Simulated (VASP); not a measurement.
# HfPb3S2 (an interface model) in VASP: a series of runs

HfPb3S2 (an interface model) is run at these levels: PBE+D3(BJ); tasks: single point.

Everything below comes from runs of VASP 6.6.1. Logs are shortened: lines on timing, memory, paths and dates and some standing lists are left out, and cuts for length are marked.

### 1 The cell of the first run

The cell holds layers of an interface, 6 atoms: a = 3.618 Å, b = 3.618 Å, c = 25.506 Å, α = 90.00°, β = 90.00°, γ = 120.00°.

### 2 Single point, PBE+D3(BJ)

INCAR

```
PREC = Accurate
ENCUT = 400
EDIFF = 1E-6
ISMEAR = 1
SIGMA = 0.1
LREAL = F
LASPH = T
NELM = 120
ALGO = Normal
ISIF = 2
LWAVE = F
LCHARG = F
LDIPOL = T
IDIPOL = 3
DIPOL = 0.5 0.5 0.517
GGA = PE
IVDW = 12
NBANDS = 41
GGA_COMPAT = F
NELMDL = -8
```

KPOINTS

```
Automatic mesh
0
Gamma
  8 8 1
```

POSCAR

```
HfPb3S2
1.0
    3.6178544114      0.0000000000      0.0000000000
   -1.8089272057      3.1331538274      0.0000000000
    0.0000000000      0.0000000000     25.5061921965
Pb S Hf
3 2 1
Direct
    0.0000000000      0.0000000000      0.2744431605
    0.6666666667      0.3333333333      0.3809135198
    0.3333333333      0.6666666667      0.4879230400
    0.6666666667      0.3333333333      0.5942149551
    1.0000000000      0.0000000000      0.7095925210
    0.3333333333      0.6666666667      0.6532999398
```

Potentials or basis: VASP PAW PBE potentials, release 64 (Pb_d, S, Hf_pv).

Run with:

```sh
$ cat potpaw_PBE.64/Pb_d/POTCAR potpaw_PBE.64/S/POTCAR potpaw_PBE.64/Hf_pv/POTCAR > POTCAR
$ mpirun -np 1 vasp_std > vasp.out
```

OUTCAR:

```text
PREC = Accurate
   ENCUT = 400
   EDIFF = 1E-6
   ISMEAR = 1
   LREAL = F
   LASPH = T
   NELM = 120
   ISIF = 2
   GGA = PE
   IVDW = 12
   NELMDL = -8
 IVDW          = 12

 ion  position               nearest neighbor table
   1  0.000  0.000  0.274-   2 3.43   2 3.43   2 3.43
   2  0.667  0.333  0.381-   1 3.43   1 3.43   1 3.43   3 3.44   3 3.44   3 3.44
   3  0.333  0.667  0.488-   4 3.42   4 3.42   4 3.42   2 3.44   2 3.44   2 3.44
   4  0.667  0.333  0.594-   6 2.58   6 2.58   6 2.58   3 3.42   3 3.42   3 3.42
   5  0.000  0.000  0.710-   6 2.53   6 2.53   6 2.53
   6  0.333  0.667  0.653-   5 2.53   5 2.53   5 2.53   4 2.58   4 2.58   4 2.58

  LATTYP: Found a hexagonal cell.
 ALAT       =     3.6178544114
 C/A-ratio  =     7.0500880622

  Lattice vectors:

 A1 = (   3.6178544114,   0.0000000000,   0.0000000000)
 A2 = (  -1.8089272057,   3.1331538274,   0.0000000000)
 A3 = (   0.0000000000,   0.0000000000,  25.5061921965)

Analysis of symmetry for initial positions (statically):
=====================================================================
 Subroutine PRICEL returns:
 Original cell was already a primitive cell.

 Routine SETGRP: Setting up the symmetry group for a
 hexagonal supercell.

 Subroutine GETGRP returns: Found  6 space group operations
 (whereof  6 operations were pure point group operations)
 out of a pool of 24 trial point group operations.

The static configuration has the point symmetry C_3v.

Analysis of symmetry for dynamics (positions and initial velocities):
=====================================================================
 Subroutine PRICEL returns:
 Original cell was already a primitive cell.

 Routine SETGRP: Setting up the symmetry group for a
 hexagonal supercell.

 Subroutine GETGRP returns: Found  6 space group operations
 (whereof  6 operations were pure point group operations)
 out of a pool of 24 trial point group operations.

The dynamic configuration has the point symmetry C_3v.

 Subroutine INISYM returns: Found  6 space group operations
 (whereof  6 operations are pure point group operations),
 and found     1 'primitive' translations

----------------------------------------------------------------------------------------

                                     Primitive cell

  volume of cell :     289.1202

  direct lattice vectors                    reciprocal lattice vectors
     3.617854411  0.000000000  0.000000000     0.276406921  0.159583610  0.000000000
    -1.808927206  3.133153827  0.000000000     0.000000000  0.319167221  0.000000000
     0.000000000  0.000000000 25.506192196     0.000000000  0.000000000  0.039206166

  length of vectors
     3.617854411  3.617854411 25.506192196     0.319167221  0.319167221  0.039206166

  position of ions in fractional coordinates (direct lattice)
     0.000000000  0.000000000  0.274443160
     0.666666667  0.333333333  0.380913520
     0.333333333  0.666666667  0.487923040
     0.666666667  0.333333333  0.594214955
     0.000000000  0.000000000  0.709592521
     0.333333333  0.666666667  0.653299940

  ion indices of the primitive-cell ions
   primitive index   ion index
                 1           1
                 2           2
                 3           3
                 4           4
                 5           5
                 6           6

----------------------------------------------------------------------------------------

 KPOINTS: Automatic mesh

Automatic generation of k-mesh.
 Grid dimensions read from file:
 generate k-points for:    8    8    1

 Generating k-lattice:

  Cartesian coordinates                     Fractional coordinates (reciprocal lattice)
     0.034550865  0.019947951  0.000000000     0.125000000  0.000000000  0.000000000
     0.000000000  0.039895903  0.000000000     0.000000000  0.125000000  0.000000000
     0.000000000  0.000000000  0.039206166     0.000000000  0.000000000  1.000000000

  Length of vectors
     0.039895903  0.039895903  0.039206166

  Shift w.r.t. Gamma in fractional coordinates (k-lattice)
     0.000000000  0.000000000  0.000000000

 Subroutine IBZKPT returns following result:
 ===========================================

 Found     10 irreducible k-points:

 Following reciprocal coordinates:
            Coordinates               Weight
  0.000000  0.000000  0.000000      1.000000
  0.125000  0.000000  0.000000      6.000000
  0.250000  0.000000  0.000000      6.000000
  0.375000  0.000000  0.000000      6.000000
  0.500000  0.000000  0.000000      3.000000
  0.125000  0.125000  0.000000      6.000000
  0.250000  0.125000  0.000000     12.000000
  0.375000  0.125000  0.000000     12.000000
  0.250000  0.250000  0.000000      6.000000
  0.375000  0.250000  0.000000      6.000000
   k-points           NKPTS =     10   k-points in BZ     NKDIM =     10   number of bands    NBANDS=     41
   number of dos      NEDOS =    301   number of ions     NIONS =      6
   total plane-waves  NPLWV =  96768
   dimension x,y,z NGX =    24 NGY =   24 NGZ =  168
   dimension x,y,z NGXF=    48 NGYF=   48 NGZF=  336
   ions per type =               3   2   1
   NGX,Y,Z   is equivalent  to a cutoff of  11.03, 11.03, 10.95 a.u.
   NGXF,Y,Z  is equivalent  to a cutoff of  22.06, 22.06, 21.90 a.u.
 SYSTEM =  unknown system
   PREC   = accura    normal or accurate (medium, high low for compatibility)
   ISTART =      0    job   : 0-new  1-cont  2-samecut
   ICHARG =      2    charge: 1-file 2-atom 10-const
   ISPIN  =      1    spin polarized calculation?
   LNONCOLLINEAR =      F non collinear calculations
   LSORBIT =      F    spin-orbit coupling
   LASPH  =      T    aspherical Exc in radial PAW
   ENCUT  =  400.0 eV  29.40 Ry    5.42 a.u.   5.90  5.90 41.59*2*pi/ulx,y,z
   NELM   =    120;   NELMIN=  2; NELMDL= -8     # of ELM steps
   EDIFF  = 0.1E-05   stopping-criterion for ELM
   LREAL  =      F    real-space projection
   EDIFFG = 0.1E-04   stopping-criterion for IOM
   NSW    =      0    number of steps for IOM
   IBRION =     -1    ionic relax: 0-MD 1-quasi-New 2-CG
   NFREE  =      0    steps in history (QN), initial steepest desc. (CG)
   ISIF   =      2    stress and relaxation
   ISYM   =      2    0-nonsym 1-usesym 2-fastsym
   POTIM  = 0.5000    time-step for ionic-motion
   TEBEG  =    0.0;   TEEND  =   0.0 temperature during run
   PSTRESS=    0.0 pullay stress
   NELECT =      64.0000    total number of electrons
   NUPDOWN=      -1.0000    fix difference up-down
   EMIN   =  10.00;   EMAX   =-10.00  energy-range for DOS
   EFERMI =   0.00;   METHOD = LEGACY
   ISMEAR =     1;   SIGMA  =   0.10  broadening in eV -4-tet -1-fermi 0-gaus
   EFERMI_NEDOS =   21; number of points for ismear=-14 and -15
   IALGO  =     38    algorithm
   IMIX   =      4    mixing-type and parameters
     AMIX     =   0.40;   BMIX     =  1.00
     AMIX_MAG =   1.60;   BMIX_MAG =  1.00
  volume/ion in A,a.u.               =      48.19       325.18
  Fermi-wavevector in a.u.,A,eV,Ry     =   0.990320  1.871433 13.343680  0.980733
  Thomas-Fermi vector in A             =   2.121981
   LORBIT       =      0    0 simple, 1 ext, 2 COOP (PROOUT), +10 PAW based schemes
   GGA     = PE    functional components
   LHFCALC =     F    Hartree Fock is set to
   AEXX    =    0.0000 exact exchange contribution
   IVDW    =    12    specifies the selected vdW correction
   LEPSILON=     F    determine dielectric tensor
   LRPA    =     F    only Hartree local field effects (RPA)
 non-spin polarized calculation
 Methfessel and Paxton  Order N= 1 SIGMA  =   0.10
  energy-cutoff  :      400.00
  volume of cell :      289.12
 maximum number of plane-waves:      5272
 NGX is ok and might be reduce to    24
   NGX = 11   NGY = 11   NGZ = 83

 dipolmoment           0.000000      0.000000     -1.349691 electrons x Angstroem

 number of electron      64.0000000 magnetization

 dipolmoment           0.000000      0.000000      0.100587 electrons x Angstroem

 Free energy of the ion-electron system (eV)
  ---------------------------------------------------
  ext. energy  EPLUGINS =         0.00000000
  ---------------------------------------------------
  free energy    TOTEN  =       -33.26931560 eV

  energy without entropy =      -33.26652439  energy(sigma->0) =      -33.26838520

 E-fermi :   1.3951     XC(G=0):  -5.9466

 val. band max:        1.2826935782   @ k =   0.5000   0.0000   0.0000
 cond. band min:       1.4063859865   @ k =   0.2500   0.1250   0.0000
 fundamental gap:      0.1236924084
 Fermi energy:         1.3951122310

 k-point     1 :       0.0000    0.0000    0.0000
  band No.  band energies     occupation
      1     -30.3512      2.00000
      2     -30.2601      2.00000
      3     -30.2601      2.00000
      4     -15.8857      2.00000
      5     -15.8102      2.00000
      6     -15.8102      2.00000
[... 33 lines left out ...]
     40       6.2243      0.00000
     41       6.2603      0.00000

 k-point     2 :       0.1250    0.0000    0.0000
  band No.  band energies     occupation
      1     -30.3454      2.00000
      2     -30.2897      2.00000
      3     -30.2667      2.00000
      4     -15.8763      2.00000
      5     -15.8148      2.00000
      6     -15.7930      2.00000
[... 33 lines left out ...]
     40       5.6534      0.00000
     41       5.9276      0.00000

 k-point     3 :       0.2500    0.0000    0.0000
  band No.  band energies     occupation
      1     -30.3607      2.00000
      2     -30.3310      2.00000
      3     -30.2828      2.00000
      4     -15.8811      2.00000
      5     -15.8266      2.00000
      6     -15.7943      2.00000
[... 259 lines left out ...]
      2     -30.3442      2.00000
      3     -30.3113      2.00000
      4     -15.8610      2.00000
      5     -15.8444      2.00000
      6     -15.8128      2.00000
[... 33 lines left out ...]
     40       4.4563      0.00000
     41       5.3238      0.00000

 k-point    10 :       0.3750    0.2500    0.0000
  band No.  band energies     occupation
      1     -30.4216      2.00000
      2     -30.3677      2.00000
      3     -30.3075      2.00000
      4     -15.8652      2.00000
      5     -15.8400      2.00000
      6     -15.8233      2.00000
[... 33 lines left out ...]
     40       4.2168      0.00000
     41       4.9620      0.00000

------------------------ aborting loop because EDIFF is reached ----------------------------------------

 vacuum level on the upper side and lower side of the slab       (xc-potential included)         0.603        -0.963

 Edisp (eV)   -1.88194

 E8    (eV) :    -0.9123

  FORCE on cell =-STRESS in cart. coord.  units (eV):
  Direction    XX          YY          ZZ          XY          YZ          ZX
  --------------------------------------------------------------------------------------
  -------------------------------------------------------------------------------------
  Total      -2.48248    -2.48248    -0.26411     0.00000     0.00000     0.00000
  in kB     -13.75684   -13.75684    -1.46356     0.00000     0.00000     0.00000
  external pressure =       -9.66 kB  Pullay stress =        0.00 kB

 VOLUME and BASIS-vectors are now :
 -----------------------------------------------------------------------------
  energy-cutoff  :      400.00
  volume of cell :      289.12
      direct lattice vectors                 reciprocal lattice vectors
     3.617854411  0.000000000  0.000000000     0.276406921  0.159583610  0.000000000
    -1.808927206  3.133153827  0.000000000     0.000000000  0.319167221  0.000000000
     0.000000000  0.000000000 25.506192196     0.000000000  0.000000000  0.039206166

 POSITION                                       TOTAL-FORCE (eV/Angst)
 -----------------------------------------------------------------------------------
      0.00000      0.00000      7.00000        -0.000000      0.000000      0.039749
      1.80893      1.04438      9.71565        -0.000000      0.000000     -0.030989
     -0.00000      2.08877     12.44506         0.000000      0.000000     -0.029141
      1.80893      1.04438     15.15616         0.000000     -0.000000      0.021909
      0.00000      0.00000     18.09900        -0.000000     -0.000000     -0.056412
     -0.00000      2.08877     16.66319        -0.000000      0.000000      0.054884
 -----------------------------------------------------------------------------------
    total drift:                                0.000000      0.000000      0.000047

  FREE ENERGIE OF THE ION-ELECTRON SYSTEM (eV)
  ---------------------------------------------------
  free  energy   TOTEN  =       -35.1512587234 eV

  energy  without entropy=      -35.1484675079  energy(sigma->0) =      -35.15032832

 vacuum level on the upper side and lower side of the slab         6.355         4.735
```

Wall time 3 min (1 thread of Intel Xeon 8481C, shared host); peak memory 0.33 GiB.

Results:

* Free energy: -35.1513 eV
* Largest force: 0.056 eV/Å
* Band gap on the k mesh: zero (bands 32 and 33 overlap by 1.76 eV)
* Dispersion energy per atom: -0.314 eV

Forces on the atoms (eV/Å):
```
Pb   0.000  0.000  0.040
Pb   0.000  0.000 -0.031
Pb   0.000  0.000 -0.029
S    0.000  0.000  0.022
S    0.000  0.000 -0.056
Hf   0.000  0.000  0.055
```

Levels at points of the mesh, in eV from the Fermi level:
```tsv
k point	band 29	band 30	band 31	band 32	band 33	band 34	band 35	band 36
(0.00, 0.00, 0.00)	-1.42	-1.42	0.54	0.88	0.88	1.48	3.08	4.10
(0.50, 0.00, 0.00)	-3.05	-2.43	-2.41	-1.89	-0.11	1.14	1.46	1.81
```

Caveat: spin-orbit coupling is left out, which moves the levels of the heavy elements.

### 3 Single point, PBE+D3(BJ)

INCAR

```
SYSTEM = HfPb3S2
ALGO = Normal ; DIPOL = 0.5 0.5 0.514
EDIFF = 1E-6 ; ENCUT = 400
GGA = PE ; GGA_COMPAT = .False.
IDIPOL = 3 ; ISIF = 2
ISMEAR = 1 ; IVDW = 12
LASPH = .True. ; LCHARG = .True.
LDIPOL = .True. ; LELF = .True.
LREAL = .False. ; LVACPOTAV = .True.
LVHAR = .True. ; LWAVE = .False.
NBANDS = 41 ; NELM = 120
NELMDL = -8 ; PREC = Accurate
SIGMA = 0.1
```

KPOINTS

```
k-points
0
Gamma
  12 12 1
  0 0 0
```

POSCAR

```
HfPb3S2
1.0
    3.6178544114      0.0000000000      0.0000000000
   -1.8089272057      3.1331538274      0.0000000000
    0.0000000000      0.0000000000     25.5061921965
Pb S Hf
3 2 1
Direct
    0.0000000000      0.0000000000      0.2744431605
    0.6666666667      0.3333333333      0.3777016045
    0.3333333333      0.6666666667      0.4827261314
    0.6666666667      0.3333333333      0.5919626417
    1.0000000000      0.0000000000      0.7072841950
    0.3333333333      0.6666666667      0.6510098088
```

Potentials or basis: VASP PAW PBE potentials, release 64 (Pb_d, S, Hf_pv).

Run with:

```sh
$ cat potpaw_PBE.64/Pb_d/POTCAR potpaw_PBE.64/S/POTCAR potpaw_PBE.64/Hf_pv/POTCAR > POTCAR
$ mpirun -np 1 vasp_std > vasp.out
```

OUTCAR:

```text
SYSTEM = HfPb3S2
   EDIFF = 1E-6
   ENCUT = 400
   GGA = PE
   ISIF = 2
   ISMEAR = 1
   IVDW = 12
   LASPH = .True.
   LREAL = .False.
   NELM = 120
   NELMDL = -8
   PREC = Accurate
 IVDW          = 12

 ion  position               nearest neighbor table
   1  0.000  0.000  0.274-   2 3.36   2 3.36   2 3.36
   2  0.667  0.333  0.378-   1 3.36   1 3.36   1 3.36   3 3.40   3 3.40   3 3.40
   3  0.333  0.667  0.483-   2 3.40   2 3.40   2 3.40
   4  0.667  0.333  0.592-   6 2.58   6 2.58   6 2.58
   5  0.000  0.000  0.707-   6 2.53   6 2.53   6 2.53
   6  0.333  0.667  0.651-   5 2.53   5 2.53   5 2.53   4 2.58   4 2.58   4 2.58

  LATTYP: Found a hexagonal cell.
 ALAT       =     3.6178544114
 C/A-ratio  =     7.0500880622

  Lattice vectors:

 A1 = (   3.6178544114,   0.0000000000,   0.0000000000)
 A2 = (  -1.8089272057,   3.1331538274,   0.0000000000)
 A3 = (   0.0000000000,   0.0000000000,  25.5061921965)

Analysis of symmetry for initial positions (statically):
=====================================================================
 Subroutine PRICEL returns:
[... 182 lines left out ...]
 fundamental gap:      0.0101778435
 Fermi energy:         1.3452566445

 k-point     1 :       0.0000    0.0000    0.0000
  band No.  band energies     occupation
      1     -30.4646      2.00000
      2     -30.3715      2.00000
      3     -30.3715      2.00000
      4     -15.8024      2.00000
      5     -15.7379      2.00000
      6     -15.7379      2.00000
[... 825 lines left out ...]
     40       4.2558      0.00000
     41       4.7776      0.00000

------------------------ aborting loop because EDIFF is reached ----------------------------------------

 Edisp (eV)   -1.88191

 E8    (eV) :    -0.9128

  FORCE on cell =-STRESS in cart. coord.  units (eV):
  Direction    XX          YY          ZZ          XY          YZ          ZX
  --------------------------------------------------------------------------------------
  -------------------------------------------------------------------------------------
  Total      -2.20583    -2.20583    -0.24664     0.00000     0.00000     0.00000
  in kB     -12.22374   -12.22374    -1.36677     0.00000     0.00000     0.00000
  external pressure =       -8.60 kB  Pullay stress =        0.00 kB

 VOLUME and BASIS-vectors are now :
 -----------------------------------------------------------------------------
  energy-cutoff  :      400.00
  volume of cell :      289.12
      direct lattice vectors                 reciprocal lattice vectors
     3.617854411  0.000000000  0.000000000     0.276406921  0.159583610  0.000000000
    -1.808927206  3.133153827  0.000000000     0.000000000  0.319167221  0.000000000
     0.000000000  0.000000000 25.506192196     0.000000000  0.000000000  0.039206166

 POSITION                                       TOTAL-FORCE (eV/Angst)
 -----------------------------------------------------------------------------------
      0.00000      0.00000      7.00000        -0.000000      0.000000      0.000573
      1.80893      1.04438      9.63373         0.000000     -0.000000     -0.001348
     -0.00000      2.08877     12.31251        -0.000000     -0.000000     -0.008487
      1.80893      1.04438     15.09871         0.000000      0.000000      0.066987
      0.00000      0.00000     18.04013        -0.000000      0.000000     -0.055097
     -0.00000      2.08877     16.60478        -0.000000      0.000000     -0.002628
 -----------------------------------------------------------------------------------
    total drift:                                0.000000      0.000000     -0.001002

  FREE ENERGIE OF THE ION-ELECTRON SYSTEM (eV)
  ---------------------------------------------------
  free  energy   TOTEN  =       -35.1328042290 eV

  energy  without entropy=      -35.1282793624  energy(sigma->0) =      -35.13129594

 vacuum level on the upper side and lower side of the slab         6.399         4.995
```

It took 5.1 min on 1 thread of Intel Xeon 8481C, shared host; peak memory 0.38 GiB.

Results:

- Free energy: -35.1328 eV
- Largest force: 0.067 eV/Å
- Band gap on the k mesh: zero (bands 32 and 33 overlap by 1.86 eV)
- Dispersion energy per atom: -0.314 eV

Forces on the atoms (eV/Å):
```
Pb   0.000  0.000  0.001
Pb   0.000  0.000 -0.001
Pb   0.000  0.000 -0.008
S    0.000  0.000  0.067
S    0.000  0.000 -0.055
Hf   0.000  0.000 -0.003
```

Caveat: spin-orbit coupling is left out, which moves the levels of the heavy elements.

The gap in the log of VASP goes by the Fermi energy; the results here count the filled bands.